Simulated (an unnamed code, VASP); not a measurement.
# Al3O2 in VASP and in the unnamed code

```
Al O
1.0
     2.90417    0.00000    0.00000
    -1.45209    2.51509    0.00000
     0.00000    0.00000    8.67416
Al O
3 2
Cartesian
  0.0000 0.0000 0.0000
  0.0000 1.6767 6.3380
  1.4521 0.8384 2.3362
  0.0000 1.6767 3.0148
  1.4521 0.8384 5.6593
```

Alike in both runs: task relaxation of cell and atoms; functional r2SCAN; k mesh 12 × 12 × 6; occupations gaussian, width 0.1 eV; no spin polarisation.

|  | VASP | unnamed code |
| --- | --- | --- |
| version | VASP 6.6.1 | unnamed code |
| potentials or method | VASP PAW PBE potentials, release 64 (Al, O) | scalar-relativistic, plane waves, PAW |
| plane-wave cutoff (eV) | 600 | 500 |
| valence electrons in the cell | 21 | 21 |

The unnamed code gave:

* gap on the k mesh at the Fermi level, each at its own relaxed structure (eV): none
* relaxed volume (Å³/atom): 12.79
* relaxed length of the cell vector where the two differ most in proportion (Å): 8.748

Question: Which values does VASP return?

Answer: gap on the k mesh at the Fermi level, each at its own relaxed structure (eV): none; relaxed volume (Å³/atom): 12.71; relaxed length of the cell vector where the two differ most in proportion (Å): 8.687.

VASP's potentials were made for PBE, not for r2SCAN. A gap of «none» marks a metal or a gap that the smearing closes.

How long it took:

- unnamed code: 75 s of wall time on 1 thread of an Arm Neoverse V2, started by `dft run input.yaml --threads 1 --pin off --max-ram 2560MiB --backend cpu --events-out ev --progress --plain --runs-dir out`.

Each time is that of a single run on a shared host, so it is rough. The unnamed code's time covers its whole relaxation, of 6 steps. The unnamed code was a development build.
